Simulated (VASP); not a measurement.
A run of VASP 6.6.1:

The input INCAR:

```
SYSTEM = VN
PREC = Accurate
ENCUT = 600
EDIFF = 1E-6
ISMEAR = -1
SIGMA = 0.08
LREAL = .FALSE.
LASPH = .TRUE.
NELM = 200
ALGO = Normal
ISIF = 2
LWAVE = .FALSE.
LCHARG = .FALSE.
ISPIN = 2
MAGMOM = 1.5 0
LORBIT = 11
LMAXMIX = 4
GGA = PS
NBANDS = 20
GGA_COMPAT = .FALSE.
```

Contents of KPOINTS:

```
Automatic mesh
0
G
  14 14 14
  0 0 0
```

POSCAR

```
VN
1.0
    0.0000000000      2.0640000000      2.1052800000
    2.0640000000      0.0000000000      2.1052800000
    2.0640000000      2.0640000000      0.0000000000
V N
1 1
Direct
    0.0000000000      0.0000000000      0.0000000000
    0.5000000000      0.5000000000      0.5000000000
```

Potentials or basis: VASP PAW PBE potentials, release 64 (V_sv, N).

The run is started by

```sh
$ cat potpaw_PBE.64/V_sv/POTCAR potpaw_PBE.64/N/POTCAR > POTCAR
$ mpirun -np 1 vasp_std > vasp.out
```

Hardware: 1 thread of Oxide Virtual Turin-like Processor, on a shared host.

Task: How long does it take, and how much memory?

Result: Wall time 4.8 min on 1 thread of Oxide Virtual Turin-like Processor (shared host), peak memory 0.24 GiB. Counts: scf iterations 14, k points 244.
